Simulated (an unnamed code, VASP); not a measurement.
## SnSe in VASP and in the unnamed code

```
CELL_PARAMETERS angstrom
4.28533 0.00000 0.00000
0.00000 4.28533 0.00000
0.00000 0.00000 10.99069
ATOMIC_POSITIONS crystal
Sn 0.50000 0.00000 0.38763
Sn 0.00000 0.50000 0.61237
Se 0.50000 0.00000 0.63196
Se 0.00000 0.50000 0.36804
```

Change from the starting cell: mode 8 (56.1 1/cm) frozen in, largest displacement +0.175 Å.

Alike in both runs: task single point; functional LDA; k mesh 6 × 6 × 4; occupations gaussian, width 0.05 eV; no spin polarisation.

```csv
,VASP,unnamed code
version,VASP 6.6.1,unnamed code
potentials or method,"VASP PAW LDA potentials, release 64 (Sn_d, Se)","scalar-relativistic, plane waves, PAW"
plane-wave cutoff (eV),520,420
valence electrons in the cell,40,60
```

VASP gave:

* gap on the k mesh at the Fermi level (eV): 1.34
* least direct gap on the mesh (eV): 1.38
* rms of the force components (eV/Å): 0.124

What did the unnamed code give for the same quantities?

gap on the k mesh at the Fermi level (eV): 1.35; least direct gap on the mesh (eV): 1.39; rms of the force components (eV/Å): 0.130.

LDA's correlation is that of Perdew and Zunger in VASP and of Perdew and Wang (1992) in the unnamed code. Atom by atom the forces differ by 0.013 eV/Å (rms over components). VASP's potentials hold 40 valence electrons a cell and the unnamed code's 60, so a difference there can come from the potentials and not from the codes.

Run times:

|  | VASP | unnamed code |
| --- | --- | --- |
| wall time | not given | 6.4 s |
| run on | 1 core | 2 threads |
| processor | Intel Xeon Platinum 8375C (Ice Lake) | Arm Neoverse V1 |
| launch command | `mpirun -np 1 vasp_std > vasp.out` | `dft run input.yaml --threads 2 --pin off --max-ram 5120MiB --backend cpu --events-out ev --progress --plain --runs-dir out` |

Each run was timed once on a host shared with other jobs, which can slow it. A time includes anything else that the run computed. The unnamed code was a development build.
